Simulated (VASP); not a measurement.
Here is a VASP 6.6.1 calculation.

Contents of INCAR:

```
ALGO = Normal
EDIFF = 1E-6
ENCUT = 600
GGA = PE
GGA_COMPAT = False
ISIF = 2
ISMEAR = 0
LASPH = True
LCHARG = False
LREAL = False
LWAVE = False
NBANDS = 16
NELM = 120
PREC = Accurate
SIGMA = 0.05
```

KPOINTS

```
k-points
0
Gamma
  14 14 14
```

POSCAR

```
VN
1.0
    0.0000000000      2.0640009277      2.0640009277
    2.0640009277      0.0000000000      2.0640009277
    2.0640009277      2.0640009277      0.0000000000
V N
1 1
Direct
    0.0000000000      0.0000000000      0.0000000000
    0.5000000000      0.5000000000      0.5000000000
```

Potentials or basis: VASP PAW PBE potentials, release 64 (V_sv, N).

Command:

```console
$ cat potpaw_PBE.64/V_sv/POTCAR potpaw_PBE.64/N/POTCAR > POTCAR
$ mpirun -np 1 vasp_std > vasp.out
```

(1) Predict the band gap on the k mesh.

(2) What does it give for the pressure?

Answers

(1) zero (bands 9 and 10 overlap by 2.11 eV).

(2) -2.0 GPa.

Caveat: the run has no spin polarisation.

Time and hardware: the PBE single point behind this (2 atoms in its input) took 34 s of wall time on one MPI rank of AMD EPYC 7R32 (Zen 2). The host was shared with other jobs, which can slow a run.
